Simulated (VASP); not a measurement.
# CaZr3N2 (P4/mmm) in VASP: relaxation of cell and atoms with PBE

Aim: the relaxation of cell and atoms of CaZr3N2 with PBE.

Everything below comes from runs of VASP 6.6.1. Logs are shortened: lines on timing, memory, paths and dates and some standing lists are left out, and cuts for length are marked.

## 1. The cell of the first run

The structure is tetragonal, space group P4/mmm (No. 123). The conventional cell has a = 2.945 Å, b = 2.945 Å, c = 11.504 Å, α = 90.00°, β = 90.00°, γ = 90.00°. Ca (site symmetry 4/mmm) has 4 Ca at 2.94 Å and 8 Zr at 3.68 Å within 3.9 Å. Zr (site symmetry 4/mmm) has 8 N at 2.58 Å and 6 Zr at 2.72 to 2.94 Å within 3.4 Å. Zr (site symmetry 4mm) has 4 N at 2.40 Å and 5 Zr at 2.72 to 2.94 Å within 3.2 Å. N (site symmetry 4mm) has 8 Zr at 2.40 to 2.58 Å and 5 N at 2.94 to 3.06 Å within 3.2 Å.

The cell was generated, and may not be a known phase.

## 2. Relaxation of cell and atoms, PBE

INCAR

```
SYSTEM = CaZr3N2
PREC = Accurate
ENCUT = 600
EDIFF = 1E-6
ISMEAR = 0
SIGMA = 0.1
LREAL = .False.
LASPH = .True.
NELM = 60
ALGO = Normal
ISIF = 3
LWAVE = .False.
LCHARG = .False.
GGA = PE
IBRION = 2
NSW = 100
EDIFFG = -0.01
```

KPOINTS

```
Automatic mesh
0
Gamma
  12 12 4
  0 0 0
```

POSCAR

```
CaZr3N2
1.0
    2.9445912555      0.0000000000      0.0000000000
    0.0000000000      2.9445912555      0.0000000000
    0.0000000000      0.0000000000     11.5036309850
Ca Zr N
1 3 2
Direct
    0.5000000000      0.5000000000      0.5000000000
    0.0000000000      0.0000000000      0.0000000000
    0.0000000000      0.0000000000      0.7639412255
    0.0000000000      0.0000000000      0.2360587745
    0.5000000000      0.5000000000      0.8671807216
    0.5000000000      0.5000000000      0.1328192784
```

Potentials or basis: VASP PAW PBE potentials, release 64 (Ca_sv, Zr_sv, N).

The run is started by

```console
$ cat potpaw_PBE.64/Ca_sv/POTCAR potpaw_PBE.64/Zr_sv/POTCAR potpaw_PBE.64/N/POTCAR > POTCAR
$ mpirun -np 1 vasp_std > vasp.out
```

OUTCAR:

```text
SYSTEM = CaZr3N2
   PREC = Accurate
   ENCUT = 600
   EDIFF = 1E-6
   ISMEAR = 0
   LREAL = .False.
   LASPH = .True.
   NELM = 60
   ISIF = 3
   GGA = PE
   IBRION = 2
   NSW = 100
   EDIFFG = -0.01

 ion  position               nearest neighbor table
   1  0.500  0.500  0.500-
   2  0.000  0.000  0.000-   5 2.58   6 2.58   5 2.58   6 2.58   5 2.58   6 2.58   5 2.58   6 2.58
                             3 2.72   4 2.72
   3  0.000  0.000  0.764-   5 2.40   5 2.40   5 2.40   5 2.40   2 2.72
   4  0.000  0.000  0.236-   6 2.40   6 2.40   6 2.40   6 2.40   2 2.72
   5  0.500  0.500  0.867-   3 2.40   3 2.40   3 2.40   3 2.40   2 2.58   2 2.58   2 2.58   2 2.58

   6  0.500  0.500  0.133-   4 2.40   4 2.40   4 2.40   4 2.40   2 2.58   2 2.58   2 2.58   2 2.58

  LATTYP: Found a simple tetragonal cell.
 ALAT       =     2.9445912555
 C/A-ratio  =     3.9066987527

  Lattice vectors:

 A1 = (   2.9445912555,   0.0000000000,   0.0000000000)
 A2 = (   0.0000000000,   2.9445912555,   0.0000000000)
 A3 = (   0.0000000000,   0.0000000000,  11.5036309850)

Analysis of symmetry for initial positions (statically):
=====================================================================
 Subroutine PRICEL returns:
 Original cell was already a primitive cell.

 Routine SETGRP: Setting up the symmetry group for a
 simple tetragonal supercell.

 Subroutine GETGRP returns: Found 16 space group operations
 (whereof 16 operations were pure point group operations)
 out of a pool of 16 trial point group operations.

The static configuration has the point symmetry D_4h.

Analysis of symmetry for dynamics (positions and initial velocities):
=====================================================================
 Subroutine PRICEL returns:
 Original cell was already a primitive cell.

 Routine SETGRP: Setting up the symmetry group for a
 simple tetragonal supercell.

 Subroutine GETGRP returns: Found 16 space group operations
 (whereof 16 operations were pure point group operations)
 out of a pool of 16 trial point group operations.

The dynamic configuration has the point symmetry D_4h.

 Subroutine INISYM returns: Found 16 space group operations
 (whereof 16 operations are pure point group operations),
 and found     1 'primitive' translations

----------------------------------------------------------------------------------------

                                     Primitive cell

  volume of cell :      99.7436

  direct lattice vectors                    reciprocal lattice vectors
     2.944591255  0.000000000  0.000000000     0.339605709  0.000000000  0.000000000
     0.000000000  2.944591255  0.000000000     0.000000000  0.339605709  0.000000000
     0.000000000  0.000000000 11.503630985     0.000000000  0.000000000  0.086929075

  length of vectors
     2.944591255  2.944591255 11.503630985     0.339605709  0.339605709  0.086929075

  position of ions in fractional coordinates (direct lattice)
     0.500000000  0.500000000  0.500000000
     0.000000000  0.000000000  0.000000000
     0.000000000  0.000000000  0.763941225
     0.000000000  0.000000000  0.236058775
     0.500000000  0.500000000  0.867180722
     0.500000000  0.500000000  0.132819278

  ion indices of the primitive-cell ions
   primitive index   ion index
                 1           1
                 2           2
                 3           3
                 4           4
                 5           5
                 6           6

----------------------------------------------------------------------------------------

 KPOINTS: Automatic mesh

Automatic generation of k-mesh.
 Grid dimensions read from file:
 generate k-points for:   12   12    4

 Generating k-lattice:

  Cartesian coordinates                     Fractional coordinates (reciprocal lattice)
     0.028300476  0.000000000  0.000000000     0.083333333  0.000000000  0.000000000
     0.000000000  0.028300476  0.000000000     0.000000000  0.083333333  0.000000000
     0.000000000  0.000000000  0.021732269     0.000000000  0.000000000  0.250000000

  Length of vectors
     0.028300476  0.028300476  0.021732269

  Shift w.r.t. Gamma in fractional coordinates (k-lattice)
     0.000000000  0.000000000  0.000000000

 Subroutine IBZKPT returns following result:
 ===========================================

 Found     84 irreducible k-points:

 Following reciprocal coordinates:
            Coordinates               Weight
  0.000000  0.000000  0.000000      1.000000
  0.083333  0.000000  0.000000      4.000000
  0.166667  0.000000  0.000000      4.000000
  0.250000  0.000000  0.000000      4.000000
  0.333333  0.000000  0.000000      4.000000
  0.416667  0.000000  0.000000      4.000000
[... 16 lines left out ...]
  0.333333  0.333333  0.000000      4.000000
  0.416667  0.333333  0.000000      8.000000
 [... further k-points ...]
   k-points           NKPTS =     84   k-points in BZ     NKDIM =     84   number of bands    NBANDS=     33
   number of dos      NEDOS =    301   number of ions     NIONS =      6
   total plane-waves  NPLWV =  55296
   dimension x,y,z NGX =    24 NGY =   24 NGZ =   96
   dimension x,y,z NGXF=    48 NGYF=   48 NGZF=  192
   ions per type =               1   3   2
   NGX,Y,Z   is equivalent  to a cutoff of  13.55, 13.55, 13.87 a.u.
   NGXF,Y,Z  is equivalent  to a cutoff of  27.10, 27.10, 27.75 a.u.
 SYSTEM =  CaZr3N2
   PREC   = accura    normal or accurate (medium, high low for compatibility)
   ISTART =      0    job   : 0-new  1-cont  2-samecut
   ICHARG =      2    charge: 1-file 2-atom 10-const
   ISPIN  =      1    spin polarized calculation?
   LNONCOLLINEAR =      F non collinear calculations
   LSORBIT =      F    spin-orbit coupling
   LASPH  =      T    aspherical Exc in radial PAW
   ENCUT  =  600.0 eV  44.10 Ry    6.64 a.u.   5.88  5.88 22.98*2*pi/ulx,y,z
   NELM   =     60;   NELMIN=  2; NELMDL= -5     # of ELM steps
   EDIFF  = 0.1E-05   stopping-criterion for ELM
   LREAL  =      F    real-space projection
   EDIFFG = -.1E-01   stopping-criterion for IOM
   NSW    =    100    number of steps for IOM
   IBRION =      2    ionic relax: 0-MD 1-quasi-New 2-CG
   NFREE  =      1    steps in history (QN), initial steepest desc. (CG)
   ISIF   =      3    stress and relaxation
   ISYM   =      2    0-nonsym 1-usesym 2-fastsym
   POTIM  = 0.5000    time-step for ionic-motion
   TEBEG  =    0.0;   TEEND  =   0.0 temperature during run
   PSTRESS=    0.0 pullay stress
   NELECT =      56.0000    total number of electrons
   NUPDOWN=      -1.0000    fix difference up-down
   EMIN   =  10.00;   EMAX   =-10.00  energy-range for DOS
   EFERMI =   0.00;   METHOD = LEGACY
   ISMEAR =     0;   SIGMA  =   0.10  broadening in eV -4-tet -1-fermi 0-gaus
   EFERMI_NEDOS =   21; number of points for ismear=-14 and -15
   IALGO  =     38    algorithm
   IMIX   =      4    mixing-type and parameters
     AMIX     =   0.40;   BMIX     =  1.00
     AMIX_MAG =   1.60;   BMIX_MAG =  1.00
  volume/ion in A,a.u.               =      16.62       112.18
  Fermi-wavevector in a.u.,A,eV,Ry     =   1.350545  2.552161 24.816657  1.823973
  Thomas-Fermi vector in A             =   2.478041
   LORBIT       =      0    0 simple, 1 ext, 2 COOP (PROOUT), +10 PAW based schemes
   GGA     = PE    functional components
   LHFCALC =     F    Hartree Fock is set to
   AEXX    =    0.0000 exact exchange contribution
   IVDW    =     0    specifies the selected vdW correction
   LEPSILON=     F    determine dielectric tensor
   LRPA    =     F    only Hartree local field effects (RPA)
 conjugate gradient relaxation of ions
 non-spin polarized calculation
 Gauss-broadening in eV      SIGMA  =   0.10
  energy-cutoff  :      600.00
  volume of cell :       99.74
 maximum number of plane-waves:      3392
 NGX is ok and might be reduce to    24

--------------------------------------- Ionic step        1  -------------------------------------------

 number of electron      56.0000003 magnetization

 Free energy of the ion-electron system (eV)
  ---------------------------------------------------
  ext. energy  EPLUGINS =         0.00000000
  ---------------------------------------------------
  free energy    TOTEN  =       -46.19589777 eV

  energy without entropy =      -46.17486920  energy(sigma->0) =      -46.18538348

------------------------ aborting loop because EDIFF is reached ----------------------------------------

  FORCE on cell =-STRESS in cart. coord.  units (eV):
  Direction    XX          YY          ZZ          XY          YZ          ZX
  --------------------------------------------------------------------------------------
  -------------------------------------------------------------------------------------
  Total        0.1036294      0.1036294      0.4330166      0.0000000      0.0000000      0.0000000
  in kB        1.6645951      1.6645951      6.9555288      0.0000000      0.0000000      0.0000000
  external PRESSURE =       3.4282396 kB  Pullay stress =       0.0000000 kB

 VOLUME and BASIS-vectors are now :
 -----------------------------------------------------------------------------
  energy-cutoff  :      600.00
  volume of cell :       99.74
      direct lattice vectors                 reciprocal lattice vectors
     2.944591255  0.000000000  0.000000000     0.339605709  0.000000000  0.000000000
     0.000000000  2.944591255  0.000000000     0.000000000  0.339605709  0.000000000
     0.000000000  0.000000000 11.503630985     0.000000000  0.000000000  0.086929075
[... 161 lines left out ...]
 POSITION                                       TOTAL-FORCE (eV/Angst)
 -----------------------------------------------------------------------------------
      1.47167      1.47167      5.76167        -0.000000      0.000000      0.000000
      0.00000      0.00000      0.00000        -0.000000      0.000000      0.000000
      0.00000      2.94333      8.79859         0.000000     -0.000000      0.006068
      0.00000     -0.00000      2.72475        -0.000000      0.000000     -0.006068
      1.47167      1.47167      9.99732         0.000000     -0.000000      0.019798
      1.47167      1.47167      1.52602        -0.000000      0.000000     -0.019798
 -----------------------------------------------------------------------------------
    total drift:                                0.000000      0.000000      0.000000

  FREE ENERGIE OF THE ION-ELECTRON SYSTEM (eV)
  ---------------------------------------------------
  free  energy   TOTEN  =       -46.1968637550 eV

  energy  without entropy=      -46.1758208366  energy(sigma->0) =      -46.18634230

--------------------------------------- Ionic step        6  -------------------------------------------

 number of electron      56.0000003 magnetization

 Free energy of the ion-electron system (eV)
  ---------------------------------------------------
  ext. energy  EPLUGINS =         0.00000000
  ---------------------------------------------------
  free energy    TOTEN  =       -46.19693750 eV

  energy without entropy =      -46.17590972  energy(sigma->0) =      -46.18642361

 E-fermi :   8.6191     XC(G=0): -11.2159

 val. band max:        8.6151060648   @ k =   0.4167   0.4167   0.0000
 cond. band min:       8.6222091103   @ k =   0.3333   0.0833   0.0000
 fundamental gap:      0.0071030455
 Fermi energy:         8.6190961061

 k-point     1 :       0.0000    0.0000    0.0000
  band No.  band energies     occupation
      1     -40.6065      2.00000
      2     -40.3477      2.00000
      3     -40.3051      2.00000
      4     -32.6431      2.00000
      5     -19.4003      2.00000
      6     -18.5343      2.00000
[... 853 lines left out ...]
     32      10.5295      0.00000
     33      10.8746      0.00000

 [... further k-points ...]
[... 5 lines left out ...]
  --------------------------------------------------------------------------------------
  -------------------------------------------------------------------------------------
  Total        0.0046788      0.0046788      0.0200290      0.0000000      0.0000000      0.0000000
  in kB        0.0750841      0.0750841      0.3214180      0.0000000      0.0000000      0.0000000
  external PRESSURE =       0.1571954 kB  Pullay stress =       0.0000000 kB

 VOLUME and BASIS-vectors are now :
 -----------------------------------------------------------------------------
  energy-cutoff  :      600.00
  volume of cell :       99.84
      direct lattice vectors                 reciprocal lattice vectors
     2.944146105  0.000000000  0.000000000     0.339657057  0.000000000  0.000000000
     0.000000000  2.944146105  0.000000000     0.000000000  0.339657057  0.000000000
     0.000000000 -0.000000000 11.518074000     0.000000000 -0.000000000  0.086820071

 POSITION                                       TOTAL-FORCE (eV/Angst)
 -----------------------------------------------------------------------------------
      1.47207      1.47207      5.75904         0.000000      0.000000     -0.000000
      2.94415     -0.00000     11.51807         0.000000      0.000000     -0.000000
      0.00000     -0.00000      8.79429        -0.000000     -0.000000      0.007116
      2.94415     -0.00000      2.72379        -0.000000      0.000000     -0.007116
      1.47207      1.47207      9.99469        -0.000000     -0.000000      0.006801
      1.47207      1.47207      1.52339         0.000000      0.000000     -0.006801
 -----------------------------------------------------------------------------------
    total drift:                                0.000000      0.000000      0.000000

  FREE ENERGIE OF THE ION-ELECTRON SYSTEM (eV)
  ---------------------------------------------------
  free  energy   TOTEN  =       -46.1969374998 eV

  energy  without entropy=      -46.1759097244  energy(sigma->0) =      -46.18642361

 reached required accuracy - stopping structural energy minimisation
```

Wall time 7.4 min (1 thread of Intel Xeon 6975P-C (Granite Rapids), shared host); peak memory 0.47 GiB.

What came out:

```
Free energy                           : -46.1969 eV
Relaxed volume                        : 16.64 Å³/atom
Relaxed cell                          : a = 2.944 Å, b = 2.944 Å, c = 11.518 Å, α = 90.00°, β = 90.00°, γ = 90.00°
Space group after relaxing (to 0.1 Å) : P4/mmm (No. 123)
Energy gained by relaxing             : 0.2 meV/atom
Ionic steps                           : 6
Pressure after relaxing               : 0.0 GPa
Largest force after relaxing          : 0.007 eV/Å
Band gap on the k mesh                : zero (bands 28 and 29 overlap by 2.29 eV)
```

Forces in eV/Å, atoms in the order of the input:
```
Ca   0.000  0.000  0.000
Zr   0.000  0.000  0.000
Zr   0.000  0.000  0.007
Zr   0.000  0.000 -0.007
N    0.000  0.000  0.007
N    0.000  0.000 -0.007
```

The path:
```
step  energy change (eV)  largest force (eV/Å)  pressure (GPa)  volume (Å³)
   1              0.0000                0.0939            0.34        99.74
   2             -0.0002                0.0467           -0.47       100.26
   3             -0.0008                0.0345           -0.11       100.03
   4             -0.0009                0.0266           -0.03        99.92
   5             -0.0010                0.0198            0.04        99.83
   6             -0.0010                0.0071            0.02        99.84
```

Final structure:
```
Ca Zr N
1.0
     2.94415    0.00000    0.00000
     0.00000    2.94415    0.00000
     0.00000    0.00000   11.51807
Ca Zr N
1 3 2
Direct
  0.50000 0.50000 0.50000
  0.00000 0.00000 0.00000
  0.00000 0.00000 0.76352
  0.00000 0.00000 0.23648
  0.50000 0.50000 0.86774
  0.50000 0.50000 0.13226
```
